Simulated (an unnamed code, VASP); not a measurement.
**GaN in VASP and in the unnamed code**

File POSCAR:

```
GaN
1.0
    3.2591236562      0.0000000000      0.0000000000
   -1.6295618281      2.8224838803      0.0000000000
    0.0000000000      0.0000000000     21.3200000000
Ga N
1 1
Direct
    0.3333333333      0.6666666667      0.6410925057
    0.0000000000      0.0000000000      0.6432772471
```

Contents of INCAR.step1:

```
  PREC = Accurate
  ENCUT = 520
  EDIFF = 1E-5
  ISMEAR = 0
  SIGMA = 0.04
  LREAL = F
  LASPH = T
  NELM = 120
  ALGO = Normal
  ISIF = 2
  LWAVE = T
  LCHARG = F
  LDIPOL = T
  IDIPOL = 3
  DIPOL = 0.5 0.5 0.642
  NBANDS = 16
  GGA = PE
  GGA_COMPAT = F
  NELMDL = -8
```

File INCAR.step2:

```
  PREC = Accurate
  ENCUT = 520
  EDIFF = 1E-6
  ISMEAR = 0
  SIGMA = 0.04
  LREAL = F
  LASPH = T
  NELM = 120
  ALGO = Normal
  ISIF = 2
  LWAVE = F
  LCHARG = F
  LDIPOL = T
  IDIPOL = 3
  DIPOL = 0.5 0.5 0.642
  GGA = PE
  LHFCALC = T
  HFSCREEN = 0.2079
  PRECFOCK = Normal
  NBANDS = 16
  ISTART = 1
  GGA_COMPAT = F
```

File KPOINTS:

```
Automatic mesh
0
Gamma
  6 6 1
```

Input for the unnamed code:

```yaml
crystal:
  lattice:
    - [3.2591236562, 0.0, 0.0]
    - [-1.6295618281, 2.8224838803, 0.0]
    - [0.0, 0.0, 21.32]
  atoms:
    - { symbol: Ga, position: [0.3333333333, 0.6666666667, 0.6410925057] }
    - { symbol: "N", position: [0.0, 0.0, 0.6432772471] }
basis:
  ecutwfc: 420
kpoints:
  mp_grid: { grid: [6, 6, 1] }
hamiltonian:
  xc: hse06
  pseudopotentials: { kind: paw, paw: { folder: soft_1 } }
scf:
  occupations: { method: gaussian, width: 0.04 }
  n_extra_bands: 6
  max_iter: 160
output:
  eigenvalues: true
efield:
  axis: 3
  dipole_correction: true
```

Alike in both runs: task single point; functional HSE06; k mesh 6 × 6 × 1; occupations gaussian, width 0.04 eV; no spin polarisation.

|  | VASP | unnamed code |
| --- | --- | --- |
| version | VASP 6.6.1 | unnamed code |
| potentials or method | VASP PAW PBE potentials, release 64 (Ga_d, N) | scalar-relativistic, plane waves, PAW |
| plane-wave cutoff (eV) | 520 | 420 |
| valence electrons in the cell | 18 | 18 |

VASP gave:

- gap on the k mesh at the Fermi level (eV): 3.15
- least direct gap on the mesh (eV): 3.49

Question: Estimate the unnamed code's values.

Answer: gap on the k mesh at the Fermi level (eV): 3.14; least direct gap on the mesh (eV): 3.47.

The functional is the same, so the differences come from potentials, cutoffs and numerics.

How long it took:

|  | VASP | unnamed code |
| --- | --- | --- |
| wall time | not given | 32 s |
| run on | 1 core | 2 threads |
| processor | virtual AMD Turin | Intel Xeon Platinum 8488C (Sapphire Rapids) |
| launch command | `mpirun -np 1 vasp_std > vasp.out` | `dft run input.yaml --threads 2 --pin off --max-ram 5120MiB --backend cpu --events-out ev --progress --plain --runs-dir out` |

Each time is that of a single run on a host shared with other jobs, which can slow it. A run may also have computed things that aren't shown. The unnamed code was a development build. These times show the scale of the cost.
